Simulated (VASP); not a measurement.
# InGa11O17 (a cell with a defect) in VASP: single point with PBE

Aim: the single point of InGa11O17 (a cell with a defect) with PBE.

All numbers are computed with VASP 6.6.1; they aren't measurements. Logs are shortened: lines on timing, memory, paths and dates and some standing lists are left out, and cuts for length are marked.

## Step 1: The cell of the first run

The cell holds a defect, 29 atoms: a = 9.250 Å, b = 5.877 Å, c = 6.416 Å, α = 103.29°, β = 103.90°, γ = 90.00°.

## Step 2: Single point, PBE

The input, INCAR:

```
PREC = Accurate
ENCUT = 520
EDIFF = 1E-6
ISMEAR = -1
SIGMA = 0.01
LREAL = F
LASPH = T
NELM = 120
ALGO = Normal
ISIF = 2
LWAVE = F
LCHARG = T
GGA = PE
LELF = T
LVHAR = T
NBANDS = 149
GGA_COMPAT = F
```

The input, KPOINTS:

```
Automatic mesh
0
Gamma
  2 2 2
  0.5 0.5 0.5
```

The input, POSCAR:

```
InGa11O17
1.0
    0.0000000000      9.2496621800      0.0000000000
   -1.3977182400      0.0000000000      5.7085775500
    6.2279771500     -1.5416103600      0.0067278600
Ga O In
11 17 1
Direct
    0.0980805500      0.6480246900      0.6857702300
    0.2184949800      0.3161803500      0.3125917200
    0.3052045100      0.1775260200      0.8044372200
    0.0262630600      0.7956909800      0.1789066300
    0.5524579500      0.3173503100      0.3175409300
    0.6411205600      0.2267191800      0.8229056000
    0.3602659900      0.7980499000      0.1763340700
    0.7728508200      0.6878853000      0.6822270700
    0.8834918400      0.3115007400      0.3135742500
    0.9734228300      0.1917394100      0.8212948600
    0.6979391300      0.7986647500      0.1875538000
    0.1646825700      0.7480806800      0.0050108700
    0.1684346800      0.2526635400      0.9874351600
    0.2636722900      0.4363049800      0.6531229200
    0.0588602000      0.5693372300      0.3500318600
    0.0548557600      0.1099474500      0.3256415900
    0.5037456200      0.7507300400      1.0219985900
    0.5022365000      0.2669162400      0.9943650100
    0.6110921400      0.4461085000      0.6484048800
    0.3827693700      0.5626830900      0.3336680800
    0.3859073600      0.1116489700      0.3319365000
    0.6237261100      0.9163955600      0.6638513400
    0.8319717600      0.7467211800      0.0080969000
    0.8371124700      0.2623751000      0.9941673000
    0.9373628500      0.4212737000      0.6518023900
    0.7273395500      0.5645219300      0.3475213300
    0.7216550000      0.1127249200      0.3268838000
    0.9468452300      0.8785582000      0.6724208100
    0.4220824600      0.7493678500      0.6811245400
```

Potentials or basis: VASP PAW PBE potentials, release 64 (Ga_d, O, In_d).

Launch:

```bash
cat potpaw_PBE.64/Ga_d/POTCAR potpaw_PBE.64/O/POTCAR potpaw_PBE.64/In_d/POTCAR > POTCAR
mpirun -np 1 vasp_std > vasp.out
```

OUTCAR:

```text
PREC = Accurate
   ENCUT = 520
   EDIFF = 1E-6
   ISMEAR = -1
   LREAL = F
   LASPH = T
   NELM = 120
   ISIF = 2
   GGA = PE

 ion  position               nearest neighbor table
   1  0.098  0.648  0.686-  25 1.93  12 1.94  28 1.95  14 1.99  15 2.04  29 3.06
   2  0.218  0.316  0.313-  21 1.96  16 1.97  13 1.97  20 2.06  14 2.07  15 2.11  29 3.27
   3  0.305  0.178  0.804-  13 1.91  18 1.93  14 1.98  29 2.76
   4  0.026  0.796  0.179-  23 1.85  16 1.86  12 1.87  15 1.89
   5  0.552  0.317  0.318-  18 1.96  27 1.97  21 1.99  19 2.02  26 2.12  20 2.14  29 3.46
   6  0.641  0.227  0.823-  22 1.86  24 1.86  18 1.86  19 1.87  29 3.28
   7  0.360  0.798  0.176-  17 1.82  12 1.86  21 1.87  20 1.88  29 3.23  29 3.31
   8  0.773  0.688  0.682-  22 1.93  23 1.98  28 1.98  19 2.00  26 2.04  25 2.19  29 3.26
   9  0.883  0.312  0.314-  27 1.93  24 1.94  16 1.98  25 2.05  26 2.09  15 2.15
  10  0.973  0.192  0.821-  13 1.85  28 1.85  24 1.86  25 1.90
  11  0.698  0.799  0.188-  17 1.84  27 1.84  23 1.87  26 1.88
  12  0.165  0.748  0.005-   7 1.86   4 1.87   1 1.94
  13  0.168  0.253  0.987-  10 1.85   3 1.91   2 1.97
  14  0.264  0.436  0.653-   3 1.98   1 1.99   2 2.07  29 2.30
  15  0.059  0.569  0.350-   4 1.89   1 2.04   2 2.11   9 2.15
  16  0.055  0.110  0.326-   4 1.86   2 1.97   9 1.98
  17  0.504  0.751  0.022-   7 1.82  11 1.84  29 2.13
  18  0.502  0.267  0.994-   6 1.86   3 1.93   5 1.96
  19  0.611  0.446  0.648-   6 1.87   8 2.00   5 2.02  29 2.51
  20  0.383  0.563  0.334-   7 1.88   2 2.06   5 2.14  29 2.19
  21  0.386  0.112  0.332-   7 1.87   2 1.96   5 1.99
  22  0.624  0.916  0.664-   6 1.86   8 1.93  29 2.15
  23  0.832  0.747  0.008-   4 1.85  11 1.87   8 1.98
  24  0.837  0.262  0.994-  10 1.86   6 1.86   9 1.94
  25  0.937  0.421  0.652-  10 1.90   1 1.93   9 2.05   8 2.19
  26  0.727  0.565  0.348-  11 1.88   8 2.04   9 2.09   5 2.12
  27  0.722  0.113  0.327-  11 1.84   9 1.93   5 1.97
  28  0.947  0.879  0.672-  10 1.85   1 1.95   8 1.98
  29  0.422  0.749  0.681-  17 2.13  22 2.15  20 2.19  14 2.30  19 2.51   3 2.76   1 3.06   7 3.23
                             8 3.26   2 3.27   6 3.28   7 3.31   5 3.46

  LATTYP: Found a triclinic cell.
 ALAT       =     5.8771994966
 B/A-ratio  =     1.6412011407
 C/A-ratio  =     2.7541529852
 COS(alpha) =     0.0064926560
 COS(beta)  =     0.5439765005
 COS(gamma) =     0.7621873503

  Lattice vectors:

 A1 = (   1.3977182400,   0.0000000000,  -5.7085775500)
 A2 = (   7.6256953900,  -1.5416103600,  -5.7018496900)
 A3 = (  -9.6605178200,  -6.1664414600, -11.4306108200)

Analysis of symmetry for initial positions (statically):
=====================================================================
 Subroutine PRICEL returns:
 Original cell was already a primitive cell.

 Routine SETGRP: Setting up the symmetry group for a
 triclinic supercell.

 Subroutine GETGRP returns: Found  1 space group operations
 (whereof  1 operations were pure point group operations)
 out of a pool of  2 trial point group operations.

The static configuration has the point symmetry C_1 .

Analysis of symmetry for dynamics (positions and initial velocities):
=====================================================================
 Subroutine PRICEL returns:
 Original cell was already a primitive cell.

 Routine SETGRP: Setting up the symmetry group for a
 triclinic supercell.

 Subroutine GETGRP returns: Found  1 space group operations
 (whereof  1 operations were pure point group operations)
 out of a pool of  2 trial point group operations.

The dynamic configuration has the point symmetry C_1 .

 Subroutine INISYM returns: Found  1 space group operations
 (whereof  1 operations are pure point group operations),
 and found     1 'primitive' translations

----------------------------------------------------------------------------------------

                                     Primitive cell

  volume of cell :     328.9392

  direct lattice vectors                    reciprocal lattice vectors
     0.000000000  9.249662180  0.000000000     0.026753887  0.108112056  0.006550563
    -1.397718240  0.000000000  5.708577550    -0.000189185  0.000000000  0.175128666
     6.227977150 -1.541610360  0.006727860     0.160523321  0.000000000  0.039303377

  length of vectors
     9.249662180  5.877199497  6.415941641     0.111565663  0.175128768  0.165264914

  position of ions in fractional coordinates (direct lattice)
     0.098080550  0.648024690  0.685770230
     0.218494980  0.316180350  0.312591720
     0.305204510  0.177526020  0.804437220
     0.026263060  0.795690980  0.178906630
     0.552457950  0.317350310  0.317540930
     0.641120560  0.226719180  0.822905600
[... 21 lines left out ...]
     0.946845230  0.878558200  0.672420810
     0.422082460  0.749367850  0.681124540

  ion indices of the primitive-cell ions
   primitive index   ion index
                 1           1
                 2           2
                 3           3
                 4           4
                 5           5
                 6           6
[... 21 lines left out ...]
                28          28
                29          29

----------------------------------------------------------------------------------------

 KPOINTS: Automatic mesh

Automatic generation of k-mesh.
 Grid dimensions read from file:
 generate k-points for:    2    2    2

 Generating k-lattice:

  Cartesian coordinates                     Fractional coordinates (reciprocal lattice)
     0.013376943  0.054056028  0.003275281     0.500000000  0.000000000  0.000000000
    -0.000094593  0.000000000  0.087564333     0.000000000  0.500000000  0.000000000
     0.080261660  0.000000000  0.019651688     0.000000000 -0.000000000  0.500000000

  Length of vectors
     0.055782831  0.087564384  0.082632457

  Shift w.r.t. Gamma in fractional coordinates (k-lattice)
     0.500000000  0.500000000  0.500000000

 Subroutine IBZKPT returns following result:
 ===========================================

 Found      4 irreducible k-points:

 Following reciprocal coordinates:
            Coordinates               Weight
  0.250000  0.250000  0.250000      2.000000
 -0.250000  0.250000  0.250000      2.000000
  0.250000 -0.250000  0.250000      2.000000
 -0.250000 -0.250000  0.250000      2.000000
   k-points           NKPTS =      4   k-points in BZ     NKDIM =      4   number of bands    NBANDS=    149
   number of dos      NEDOS =    301   number of ions     NIONS =     29
   total plane-waves  NPLWV = 161280
   dimension x,y,z NGX =    70 NGY =   48 NGZ =   48
   dimension x,y,z NGXF=   140 NGYF=   96 NGZF=   96
   ions per type =              11  17   1
   NGX,Y,Z   is equivalent  to a cutoff of  12.58, 13.58, 12.44 a.u.
   NGXF,Y,Z  is equivalent  to a cutoff of  25.16, 27.16, 24.87 a.u.
 SYSTEM =  unknown system
   PREC   = accura    normal or accurate (medium, high low for compatibility)
   ISTART =      0    job   : 0-new  1-cont  2-samecut
   ICHARG =      2    charge: 1-file 2-atom 10-const
   ISPIN  =      1    spin polarized calculation?
   LNONCOLLINEAR =      F non collinear calculations
   LSORBIT =      F    spin-orbit coupling
   LASPH  =      T    aspherical Exc in radial PAW
   ENCUT  =  520.0 eV  38.22 Ry    6.18 a.u.  17.20 10.93 11.93*2*pi/ulx,y,z
   NELM   =    120;   NELMIN=  2; NELMDL= -5     # of ELM steps
   EDIFF  = 0.1E-05   stopping-criterion for ELM
   LREAL  =      F    real-space projection
   EDIFFG = 0.1E-04   stopping-criterion for IOM
   NSW    =      0    number of steps for IOM
   IBRION =     -1    ionic relax: 0-MD 1-quasi-New 2-CG
   NFREE  =      0    steps in history (QN), initial steepest desc. (CG)
   ISIF   =      2    stress and relaxation
   ISYM   =      2    0-nonsym 1-usesym 2-fastsym
   POTIM  = 0.5000    time-step for ionic-motion
   TEBEG  =    0.0;   TEEND  =   0.0 temperature during run
   PSTRESS=    0.0 pullay stress
   NELECT =     258.0000    total number of electrons
   NUPDOWN=      -1.0000    fix difference up-down
   EMIN   =  10.00;   EMAX   =-10.00  energy-range for DOS
   EFERMI =   0.00;   METHOD = LEGACY
   ISMEAR =    -1;   SIGMA  =   0.01  broadening in eV -4-tet -1-fermi 0-gaus
   EFERMI_NEDOS =   21; number of points for ismear=-14 and -15
   IALGO  =     38    algorithm
   IMIX   =      4    mixing-type and parameters
     AMIX     =   0.40;   BMIX     =  1.00
     AMIX_MAG =   1.60;   BMIX_MAG =  1.00
  volume/ion in A,a.u.               =      11.34        76.54
  Fermi-wavevector in a.u.,A,eV,Ry     =   1.509766  2.853043 31.013012  2.279392
  Thomas-Fermi vector in A             =   2.620044
   LORBIT       =      0    0 simple, 1 ext, 2 COOP (PROOUT), +10 PAW based schemes
   GGA     = PE    functional components
   LHFCALC =     F    Hartree Fock is set to
   AEXX    =    0.0000 exact exchange contribution
   IVDW    =     0    specifies the selected vdW correction
   LEPSILON=     F    determine dielectric tensor
   LRPA    =     F    only Hartree local field effects (RPA)
 non-spin polarized calculation
  energy-cutoff  :      520.00
  volume of cell :      328.94
 maximum number of plane-waves:      8867
 NGX is ok and might be reduce to    70
   NGX = 35   NGY = 21   NGZ = 23

 number of electron     258.0000006 magnetization

 Free energy of the ion-electron system (eV)
  ---------------------------------------------------
  ext. energy  EPLUGINS =         0.00000000
  ---------------------------------------------------
  free energy    TOTEN  =      -169.14922070 eV

  energy without entropy =     -169.14922070  energy(sigma->0) =     -169.14922070

 E-fermi :   4.6657     XC(G=0): -11.3124

 val. band max:        4.4293741046   @ k =   0.2500   0.2500   0.2500
 cond. band min:       7.2084104560   @ k =  -0.2500  -0.2500   0.2500
 fundamental gap:      2.7790363514
 Fermi energy:         4.6656826127

 k-point     1 :       0.2500    0.2500    0.2500
  band No.  band energies     occupation
      1     -14.7115      2.00000
      2     -14.4568      2.00000
      3     -14.3062      2.00000
      4     -14.0606      2.00000
      5     -13.9907      2.00000
      6     -13.9101      2.00000
[... 565 lines left out ...]
    140      10.6673      0.00000
    141      10.8150      0.00000
 [bands above 141 left out]

------------------------ aborting loop because EDIFF is reached ----------------------------------------

  FORCE on cell =-STRESS in cart. coord.  units (eV):
  Direction    XX          YY          ZZ          XY          YZ          ZX
  --------------------------------------------------------------------------------------
  -------------------------------------------------------------------------------------
  Total        7.3786824      7.8591805      3.1466484      0.7634546      3.2545054      0.6679377
  in kB       35.9396428     38.2800244     15.3265059      3.7185886     15.8518495      3.2533510
  external PRESSURE =      29.8487243 kB  Pullay stress =       0.0000000 kB

 VOLUME and BASIS-vectors are now :
 -----------------------------------------------------------------------------
  energy-cutoff  :      520.00
  volume of cell :      328.94
      direct lattice vectors                 reciprocal lattice vectors
     0.000000000  9.249662180  0.000000000     0.026753887  0.108112056  0.006550563
    -1.397718240  0.000000000  5.708577550    -0.000189185  0.000000000  0.175128666
     6.227977150 -1.541610360  0.006727860     0.160523321  0.000000000  0.039303377

 POSITION                                       TOTAL-FORCE (eV/Angst)
 -----------------------------------------------------------------------------------
      3.36521     -0.14998      3.70391         0.011527     -0.027773      0.011859
      1.50488      1.53911      1.80704        -0.001194     -0.004150      0.006529
      4.76189      1.58291      1.01883         0.000402     -0.018380      0.089778
      0.00207     -0.03288      4.54347         0.016372      0.002227      0.028310
      1.53407      4.62053      1.81376         0.052990      0.001837      0.009258
      4.80815      4.66155      1.29978        -0.012583      0.050320     -0.007039
[... 21 lines left out ...]
      2.95984      7.72139      5.01984        -0.025995      0.038996      0.047666
      3.19462      2.85409      4.28241         0.004321      0.089739     -0.060688
 -----------------------------------------------------------------------------------
    total drift:                                0.000041     -0.000178      0.000424

  FREE ENERGIE OF THE ION-ELECTRON SYSTEM (eV)
  ---------------------------------------------------
  free  energy   TOTEN  =      -169.1492206972 eV

  energy  without entropy=     -169.1492206972  energy(sigma->0) =     -169.14922070
```

Run time: 16 min. Hardware: 1 thread of AMD EPYC 7R13, shared host; peak memory 0.49 GiB.

Results:

```yaml
Free_energy: -169.1492 eV
Pressure: 3.0 GPa
Largest_force: 0.206 eV/Å
Band_gap_on_the_k_mesh: 2.78 eV
```

Forces on the atoms (eV/Å):
```
Ga   0.012 -0.028  0.012
Ga  -0.001 -0.004  0.007
Ga   0.000 -0.018  0.090
Ga   0.016  0.002  0.028
Ga   0.053  0.002  0.009
Ga  -0.013  0.050 -0.007
Ga  -0.008  0.004  0.056
Ga   0.009  0.025 -0.012
Ga   0.003 -0.008  0.000
Ga  -0.030 -0.053 -0.018
Ga   0.009  0.000  0.015
O   -0.031  0.026 -0.002
O   -0.031  0.115 -0.026
O    0.026  0.038 -0.006
O   -0.004  0.074  0.021
O    0.036 -0.037 -0.056
O   -0.050  0.009  0.007
O   -0.043 -0.189 -0.068
O   -0.019 -0.066  0.026
O    0.092 -0.029 -0.006
O    0.004  0.011 -0.047
O    0.002 -0.057  0.034
O   -0.027  0.010 -0.012
O    0.015  0.011  0.003
O   -0.002 -0.020 -0.023
O   -0.010  0.017  0.021
O    0.013 -0.012 -0.034
O   -0.026  0.039  0.048
In   0.004  0.090 -0.061
```

Caveat: the k points lie up to 0.55 Å⁻¹ apart; spin-orbit coupling is left out, which moves the levels of the heavy elements.
